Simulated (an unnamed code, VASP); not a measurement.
## One calculation of AlAs3, two programs

INCAR

```
SYSTEM = AlAs3
ALGO     = Normal         ! electronic algorithm
EDIFF    = 1E-7           ! SCF threshold, eV
EDIFFG   = -0.04          ! ionic threshold
ENCUT    = 510            ! plane-wave cutoff, eV
GGA      = PE             ! functional
GGA_COMPAT= .FALSE.      
IBRION   = 2              ! ionic algorithm
ISIF     = 3              ! what is computed and relaxed
ISMEAR   = 0              ! smearing method
LASPH    = .TRUE.         ! aspherical terms in the spheres
LCHARG   = .FALSE.        ! write CHGCAR
LREAL    = .FALSE.        ! projectors in reciprocal space
LWAVE    = .FALSE.        ! write WAVECAR
NELM     = 120            ! most SCF steps
NELMIN   = 4            
NSW      = 90             ! ionic steps
PREC     = Accurate       ! precision mode
SIGMA    = 0.1            ! smearing width, eV
```

The input KPOINTS:

```
k-points
0
G
  3 3 4
  0 0 0
```

POSCAR

```
AlAs3
1.0
    5.9870887700      0.0000000000      0.0000000000
   -2.9935443800      5.1849709700      0.0000000000
    0.0000000000      0.0000000000      6.2871568600
Al As
2 6
Direct
    0.6666666700      0.3333333300      0.6384745200
    0.3333333300      0.6666666700      0.1384745200
    0.3455789100      0.3070069000      0.5025091800
    0.6544210900      0.6929931000      0.0025091800
    0.3070069000      0.9614279900      0.0025091800
    0.9614279900      0.6544210900      0.5025091800
    0.6929931000      0.0385720100      0.5025091800
    0.0385720100      0.3455789100      0.0025091800
```

Input for the unnamed code:

```yaml
crystal:
  lattice:
    - [5.98708877, 0.0, 0.0]
    - [-2.99354438, 5.18497097, 0.0]
    - [0.0, 0.0, 6.28715686]
  atoms:
    - { symbol: Al, position: [0.66666667, 0.33333333, 0.63847452] }
    - { symbol: Al, position: [0.33333333, 0.66666667, 0.13847452] }
    - { symbol: As, position: [0.34557891, 0.3070069, 0.50250918] }
    - { symbol: As, position: [0.65442109, 0.6929931, 0.00250918] }
    - { symbol: As, position: [0.3070069, 0.96142799, 0.00250918] }
    - { symbol: As, position: [0.96142799, 0.65442109, 0.50250918] }
    - { symbol: As, position: [0.6929931, 0.03857201, 0.50250918] }
    - { symbol: As, position: [0.03857201, 0.34557891, 0.00250918] }
basis:
  ecutwfc: 420
kpoints:
  mp_grid: { grid: [3, 3, 4] }
hamiltonian:
  xc: pbe
scf:
  occupations: { method: gaussian, width: 0.1 }
  lower_state_search: "off"
output:
  forces: true
  stress: true
  eigenvalues: true
relax:
  adjacent_minimum: "off"
  f_tol: 0.04
  max_steps: 70
  cell: { stress_tol: 0.4 }
```

Change from the starting cell: species swapped into the PI3 type (P6_3, No. 173).

Alike in both runs: task relaxation of cell and atoms; functional PBE; k mesh 3 × 3 × 4; occupations gaussian, width 0.1 eV; no spin polarisation.

|  | VASP | unnamed code |
| --- | --- | --- |
| version | VASP 6.6.1 | unnamed code |
| potentials or method | VASP PAW PBE potentials, release 64 (Al, As_d) | scalar-relativistic, plane waves, PAW |
| plane-wave cutoff (eV) | 510 | 420 |
| valence electrons in the cell | 96 | 96 |

```csv
,VASP,unnamed code,unnamed code less VASP
"gap on the k mesh at the Fermi level, each at its own relaxed structure (eV)",none,none,-
relaxed volume (Å³/atom),21.21,21.62,+0.403
relaxed length of the cell vector where the two differ most in proportion (Å),5.076,7.510,+2.4339
```

A gap of «none» marks a metal or a gap that the smearing closes. One of these differences is far larger than is usual between the two programs; its cause wasn't traced.

The k mesh is coarse, so the values compare programs but aren't converged.

Run times:

- unnamed code: 134 s of wall time on 1 thread of an Arm Neoverse V1, started by `dft run input.yaml --threads 1 --pin off --max-ram 2560MiB --backend cpu --events-out ev --progress --plain --runs-dir out`.

Each run was timed once on a shared host, so it is rough. The unnamed code's time covers its whole relaxation, of 14 steps. The unnamed code was a development build. These times show the scale of the cost.
